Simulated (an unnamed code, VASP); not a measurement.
**F in VASP and in the unnamed code**

```
CELL_PARAMETERS angstrom
2.40846 -1.50436 0.24732
2.40846 1.50436 0.24732
-0.70410 0.00000 5.99332
ATOMIC_POSITIONS crystal
F 0.89671 0.60448 0.10221
F 0.39552 0.10329 0.39779
F 0.10329 0.39552 0.89779
F 0.60448 0.89671 0.60221
```

Alike in both runs: task single point; functional LDA; k mesh 11 × 11 × 5; occupations fermi-dirac, width 0.05 eV; no spin polarisation.

```csv
,VASP,unnamed code
version,VASP 6.6.1,unnamed code
potentials or method,"VASP PAW LDA potentials, release 64 (F), cutoff 520 eV","plane waves (420 eV) with PAW, scalar-relativistic"
valence electrons in the cell,28,28
```

|  | VASP | unnamed code | unnamed code less VASP |
| --- | --- | --- | --- |
| gap on the k mesh at the Fermi level (eV) | 2.76 | 2.85 | +0.088 |
| pressure (GPa) | 4.7 | 3.4 | -1.25 |
| traceless stress, the component that is largest in VASP (GPa) | 6.47 | 3.67 | -2.807 |

LDA's correlation is that of Perdew and Zunger in VASP and of Perdew and Wang (1992) in the unnamed code.
